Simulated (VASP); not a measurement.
# CdBr2N (a cell with a defect) in VASP: further runs

CdBr2N (a cell with a defect) is run at these levels: r2SCAN; tasks: single point.

Program: VASP 6.6.1. These are calculated values, not measurements. Logs are shortened: lines on timing, memory, paths and dates and some standing lists are left out, and cuts for length are marked.

### 1 The cell of the first run

The cell holds a defect, 4 atoms: a = 4.219 Å, b = 6.222 Å, c = 6.186 Å, α = 90.22°, β = 90.70°, γ = 89.84°.

### 2 Single point, r2SCAN, collinear spin, ferromagnetic start

File POSCAR:

```
CdBr2N
1.0
   -4.2186530000     -0.0223620000     -0.0138930000
   -0.0087660000     -4.4078630000      4.3906740000
    0.0375280000      4.3827010000      4.3655120000
Cd N Br
1 1 2
Direct
    0.0086510000      0.9976820000      0.9473090000
    0.0263480000      0.2560730000      0.7766540000
    0.4863580000      0.1869310000      0.2150250000
    0.4866680000      0.8061260000      0.7228180000
```

File INCAR.step1:

```
  PREC = Accurate
  ENCUT = 520
  ISMEAR = 0
  SIGMA = 0.0186
  LREAL = False
  LASPH = True
  NELM = 150
  ISPIN = 2
  MAGMOM = 0.11 2.13 0.16 0.12
  NBANDS = 28
  GGA = PE
  ALGO = Normal
  EDIFF = 1E-4
  LWAVE = True
  LCHARG = False
```

File INCAR.step2:

```
  PREC = Accurate
  ENCUT = 520
  EDIFF = 1E-6
  ISMEAR = 0
  SIGMA = 0.0186
  LREAL = False
  LASPH = True
  NELM = 150
  ALGO = Normal
  ISIF = 2
  LWAVE = False
  LCHARG = False
  ISPIN = 2
  MAGMOM = 0.11 2.13 0.16 0.12
  LORBIT = 11
  METAGGA = R2SCAN
  LMIXTAU = True
  NBANDS = 28
  ISTART = 1
```

File KPOINTS:

```
Automatic mesh
0
Gamma
  4 3 3
  0.5 0 0.5
```

Potentials or basis: VASP PAW PBE potentials, release 64 (Cd, N, Br).

Command:

```
$ cat potpaw_PBE.64/Cd/POTCAR potpaw_PBE.64/N/POTCAR potpaw_PBE.64/Br/POTCAR > POTCAR
$ cp INCAR.step1 INCAR
$ mpirun -np 1 vasp_std > vasp.out
$ cp INCAR.step2 INCAR
$ mpirun -np 1 vasp_std > vasp.out
```

OUTCAR:

```text
PREC = Accurate
   ENCUT = 520
   EDIFF = 1E-6
   ISMEAR = 0
   LREAL = False
   LASPH = True
   NELM = 150
   ISIF = 2
   ISPIN = 2
   LORBIT = 11
   METAGGA = R2SCAN
   ISTART = 1

 ion  position               nearest neighbor table
   1  0.009  0.998  0.947-   2 1.93   4 2.73   3 2.85   4 2.85   3 3.01
   2  0.026  0.256  0.777-   1 1.93
   3  0.486  0.187  0.215-   1 2.85   1 3.01
   4  0.487  0.806  0.723-   1 2.73   1 2.85

  LATTYP: Found a triclinic cell.
 ALAT       =     6.1860465104
 B/A-ratio  =     0.6819759819
 C/A-ratio  =     1.0057349577
 COS(alpha) =     0.0028403181
 COS(beta)  =     0.0039269353
 COS(gamma) =     0.0121458437

  Lattice vectors:

 A1 = (   0.0375280000,   4.3827010000,   4.3655120000)
 A2 = (   4.2186530000,   0.0223620000,   0.0138930000)
 A3 = (   0.0087660000,   4.4078630000,  -4.3906740000)

Analysis of symmetry for initial positions (statically):
=====================================================================
 Subroutine PRICEL returns:
 Original cell was already a primitive cell.

 Routine SETGRP: Setting up the symmetry group for a
 triclinic supercell.

 Subroutine GETGRP returns: Found  1 space group operations
 (whereof  1 operations were pure point group operations)
 out of a pool of  2 trial point group operations.

The static configuration has the point symmetry C_1 .

Analysis of symmetry for dynamics (positions and initial velocities):
=====================================================================
 Subroutine PRICEL returns:
 Original cell was already a primitive cell.

 Routine SETGRP: Setting up the symmetry group for a
 triclinic supercell.

 Subroutine GETGRP returns: Found  1 space group operations
 (whereof  1 operations were pure point group operations)
 out of a pool of  2 trial point group operations.

The dynamic configuration has the point symmetry C_1 .

Analysis of structural, dynamic, and magnetic symmetry:
=====================================================================
 Subroutine PRICEL returns:
 Original cell was already a primitive cell.

 Routine SETGRP: Setting up the symmetry group for a
 triclinic supercell.

 Subroutine GETGRP returns: Found  1 space group operations
 (whereof  1 operations were pure point group operations)
 out of a pool of  2 trial point group operations.

The overall configuration has the point symmetry C_1 .

 Subroutine INISYM returns: Found  1 space group operations
 (whereof  1 operations are pure point group operations),
 and found     1 'primitive' translations

----------------------------------------------------------------------------------------

                                     Primitive cell

  volume of cell :     162.3510

  direct lattice vectors                    reciprocal lattice vectors
    -4.218653000 -0.022362000 -0.013893000    -0.237051693  0.001250631  0.000782253
    -0.008766000 -4.407863000  4.390674000     0.000226255 -0.113433571  0.113878266
     0.037528000  4.382701000  4.365512000    -0.000981963  0.114091362  0.114536056

  length of vectors
     4.218735143  6.221523225  6.186046510     0.237056282  0.160734208  0.161667285

  position of ions in fractional coordinates (direct lattice)
     0.008651000  0.997682000  0.947309000
     0.026348000  0.256073000  0.776654000
     0.486358000  0.186931000  0.215025000
     0.486668000  0.806126000  0.722818000

  ion indices of the primitive-cell ions
   primitive index   ion index
                 1           1
                 2           2
                 3           3
                 4           4

----------------------------------------------------------------------------------------

 KPOINTS: Automatic mesh

Automatic generation of k-mesh.
 Grid dimensions read from file:
 generate k-points for:    4    3    3

 Generating k-lattice:

  Cartesian coordinates                     Fractional coordinates (reciprocal lattice)
    -0.059262923  0.000312658  0.000195563     0.250000000  0.000000000 -0.000000000
     0.000075418 -0.037811190  0.037959422    -0.000000000  0.333333333  0.000000000
    -0.000327321  0.038030454  0.038178685    -0.000000000  0.000000000  0.333333333

  Length of vectors
     0.059264071  0.053578069  0.053889095

  Shift w.r.t. Gamma in fractional coordinates (k-lattice)
     0.500000000  0.000000000  0.500000000

 Subroutine IBZKPT returns following result:
 ===========================================

 Found     18 irreducible k-points:

 Following reciprocal coordinates:
            Coordinates               Weight
  0.125000  0.000000  0.166667      2.000000
  0.375000  0.000000  0.166667      2.000000
 -0.375000  0.000000  0.166667      2.000000
 -0.125000  0.000000  0.166667      2.000000
  0.125000  0.333333  0.166667      2.000000
  0.375000  0.333333  0.166667      2.000000
[... 10 lines left out ...]
 -0.375000  0.333333  0.500000      2.000000
 -0.125000  0.333333  0.500000      2.000000
   k-points           NKPTS =     18   k-points in BZ     NKDIM =     18   number of bands    NBANDS=     28
   number of dos      NEDOS =    301   number of ions     NIONS =      4
   total plane-waves  NPLWV =  73728
   dimension x,y,z NGX =    32 NGY =   48 NGZ =   48
   dimension x,y,z NGXF=    64 NGYF=   96 NGZF=   96
   ions per type =               1   1   2
   NGX,Y,Z   is equivalent  to a cutoff of  12.61, 12.83, 12.90 a.u.
   NGXF,Y,Z  is equivalent  to a cutoff of  25.22, 25.65, 25.80 a.u.
 SYSTEM =  unknown system
   PREC   = accura    normal or accurate (medium, high low for compatibility)
   ISTART =      1    job   : 0-new  1-cont  2-samecut
   ICHARG =      0    charge: 1-file 2-atom 10-const
   ISPIN  =      2    spin polarized calculation?
   LNONCOLLINEAR =      F non collinear calculations
   LSORBIT =      F    spin-orbit coupling
   LASPH  =      T    aspherical Exc in radial PAW
   ENCUT  =  520.0 eV  38.22 Ry    6.18 a.u.   7.84 11.57 11.50*2*pi/ulx,y,z
   NELM   =    150;   NELMIN=  2; NELMDL=  0     # of ELM steps
   EDIFF  = 0.1E-05   stopping-criterion for ELM
   LREAL  =      F    real-space projection
   EDIFFG = 0.1E-04   stopping-criterion for IOM
   NSW    =      0    number of steps for IOM
   IBRION =     -1    ionic relax: 0-MD 1-quasi-New 2-CG
   NFREE  =      0    steps in history (QN), initial steepest desc. (CG)
   ISIF   =      2    stress and relaxation
   ISYM   =      2    0-nonsym 1-usesym 2-fastsym
   POTIM  = 0.5000    time-step for ionic-motion
   TEBEG  =    0.0;   TEEND  =   0.0 temperature during run
   PSTRESS=    0.0 pullay stress
   NELECT =      31.0000    total number of electrons
   NUPDOWN=      -1.0000    fix difference up-down
   EMIN   =  10.00;   EMAX   =-10.00  energy-range for DOS
   EFERMI =   0.00;   METHOD = LEGACY
   ISMEAR =     0;   SIGMA  =   0.02  broadening in eV -4-tet -1-fermi 0-gaus
   EFERMI_NEDOS =   21; number of points for ismear=-14 and -15
   IALGO  =     38    algorithm
   IMIX   =      4    mixing-type and parameters
     AMIX     =   0.40;   BMIX     =  1.00
     AMIX_MAG =   1.60;   BMIX_MAG =  1.00
  volume/ion in A,a.u.               =      40.59       273.90
  Fermi-wavevector in a.u.,A,eV,Ry     =   0.942708  1.781459 12.091467  0.888698
  Thomas-Fermi vector in A             =   2.070344
   LORBIT       =     11    0 simple, 1 ext, 2 COOP (PROOUT), +10 PAW based schemes
   METAGGA = R2SCAN    functional components
   LHFCALC =     F    Hartree Fock is set to
   AEXX    =    0.0000 exact exchange contribution
   IVDW    =     0    specifies the selected vdW correction
   LEPSILON=     F    determine dielectric tensor
   LRPA    =     F    only Hartree local field effects (RPA)
 spin polarized calculation
 Gauss-broadening in eV      SIGMA  =   0.02
  energy-cutoff  :      520.00
  volume of cell :      162.35
 maximum number of plane-waves:      4397
   NGX = 15   NGY = 23   NGZ = 23

 number of electron      30.9999992 magnetization       3.0000002

 Free energy of the ion-electron system (eV)
  ---------------------------------------------------
  ext. energy  EPLUGINS =         0.00000000
  ---------------------------------------------------
  free energy    TOTEN  =       -52.60053560 eV

  energy without entropy =      -52.60053560  energy(sigma->0) =      -52.60053560

 E-fermi :  -2.9700     XC(G=0):  -6.7684

 val. band max:       -3.0750142653   @ k =  -0.3750   0.3333   0.5000
 cond. band min:      -1.9105093770   @ k =  -0.3750   0.0000   0.1667
 fundamental gap:      1.1645048883
 Fermi energy:        -2.9699754695

 spin component 1

 k-point     1 :       0.1250    0.0000    0.1667
  band No.  band energies     occupation
      1     -19.3321      1.00000
      2     -16.7322      1.00000
      3     -16.2751      1.00000
      4     -11.1656      1.00000
      5     -11.0178      1.00000
      6     -10.9824      1.00000
[... 19 lines left out ...]
     26       8.7021      0.00000
     27       9.2368      0.00000

 k-point     2 :       0.3750    0.0000    0.1667
  band No.  band energies     occupation
      1     -19.3127      1.00000
      2     -16.6612      1.00000
      3     -16.2376      1.00000
      4     -11.2094      1.00000
      5     -11.0232      1.00000
      6     -11.0038      1.00000
[... 469 lines left out ...]
     26       8.1149      0.00000
     27       8.7295      0.00000

 k-point    18 :      -0.1250    0.3333    0.5000
  band No.  band energies     occupation
      1     -19.3287      1.00000
      2     -16.7170      1.00000
      3     -16.2977      1.00000
      4     -11.1825      1.00000
      5     -11.0116      1.00000
      6     -10.9834      1.00000
[... 19 lines left out ...]
     26       7.9978      0.00000
     27       8.9830      0.00000
 Fermi energy:        -2.9699754695

 spin component 2

 k-point     1 :       0.1250    0.0000    0.1667
  band No.  band energies     occupation
      1     -16.5964      1.00000
      2     -16.0885      1.00000
      3     -14.7797      1.00000
      4     -10.8115      1.00000
      5     -10.7808      1.00000
      6     -10.6799      1.00000
[... 19 lines left out ...]
     26       9.1604      0.00000
     27       9.4530      0.00000

 k-point     2 :       0.3750    0.0000    0.1667
  band No.  band energies     occupation
      1     -16.5083      1.00000
      2     -16.0422      1.00000
      3     -14.7733      1.00000
      4     -10.8160      1.00000
      5     -10.8008      1.00000
      6     -10.5050      1.00000
[... 469 lines left out ...]
     26       8.5463      0.00000
     27       9.0715      0.00000

 k-point    18 :      -0.1250    0.3333    0.5000
  band No.  band energies     occupation
      1     -16.5713      1.00000
      2     -16.1075      1.00000
      3     -14.7879      1.00000
      4     -10.8072      1.00000
      5     -10.7817      1.00000
      6     -10.6814      1.00000
[... 19 lines left out ...]
     26       8.4009      0.00000
     27       9.3030      0.00000
 [bands above 27 left out]

------------------------ aborting loop because EDIFF is reached ----------------------------------------

  FORCE on cell =-STRESS in cart. coord.  units (eV):
  Direction    XX          YY          ZZ          XY          YZ          ZX
  --------------------------------------------------------------------------------------
  -------------------------------------------------------------------------------------
  Total       -4.3489165      8.0177885     -2.1517628      0.1937030     -1.9886775      0.1737143
  in kB      -42.9177121     79.1243381    -21.2348836      1.9115773    -19.6254608      1.7143168
  external PRESSURE =       4.9905808 kB  Pullay stress =       0.0000000 kB

 VOLUME and BASIS-vectors are now :
 -----------------------------------------------------------------------------
  energy-cutoff  :      520.00
  volume of cell :      162.35
      direct lattice vectors                 reciprocal lattice vectors
    -4.218653000 -0.022362000 -0.013893000    -0.237051693  0.001250631  0.000782253
    -0.008766000 -4.407863000  4.390674000     0.000226255 -0.113433571  0.113878266
     0.037528000  4.382701000  4.365512000    -0.000981963  0.114091362  0.114536056

 POSITION                                       TOTAL-FORCE (eV/Angst)
 -----------------------------------------------------------------------------------
     -0.00969     -0.24607      8.51587         0.351180      4.092414     -0.523091
     -0.08425      2.27452      4.51446        -0.119586     -4.350792      0.904942
     -2.04534      0.10755      1.75269        -0.050927     -0.045035     -0.732805
     -2.03302     -0.39628      6.68815        -0.180667      0.303412      0.350954
 -----------------------------------------------------------------------------------
    total drift:                                0.000310      0.000199      0.000106

  FREE ENERGIE OF THE ION-ELECTRON SYSTEM (eV)
  ---------------------------------------------------
  free  energy   TOTEN  =       -52.6005356010 eV

  energy  without entropy=      -52.6005356010  energy(sigma->0) =      -52.60053560

 total charge

# of ion       s       p       d       tot
------------------------------------------
    1        0.386   0.277   9.590  10.253
    2        1.353   2.031   0.000   3.384
    3        1.610   3.224   0.006   4.840
    4        1.610   3.236   0.008   4.854
--------------------------------------------------
tot          4.959   8.767   9.605  23.331

 magnetization (x)

# of ion       s       p       d       tot
------------------------------------------
    1       -0.011   0.042   0.091   0.123
    2        0.054   1.758   0.000   1.812
    3        0.003   0.134  -0.000   0.137
    4        0.003   0.106  -0.000   0.108
--------------------------------------------------
tot          0.049   2.041   0.091   2.180
```

It took 3.3 min on 1 thread of Intel Xeon 6975P-C (Granite Rapids), shared host; peak memory 0.42 GiB.

What came out:

```
Free energy                                           : -52.6005 eV
Pressure                                              : 0.5 GPa
Largest force                                         : 4.446 eV/Å
Band gap on the k mesh                                : 1.16 eV
Net moment                                            : 3.00 μB per cell
Site moments                                          : Cd +0.12; N +1.81; Br +0.14, +0.11 μB
Valence electrons inside the program's atomic spheres : Cd 10.25; N 3.38; Br 4.84, 4.85
```

Forces on the atoms (eV/Å):
```
Cd   0.351  4.092 -0.523
N   -0.120 -4.351  0.905
Br  -0.051 -0.045 -0.733
Br  -0.181  0.303  0.351
```

Caveat: the PAW data sets were made with another functional, which shifts forces and pressure a little.

[end of part 1 of 2]
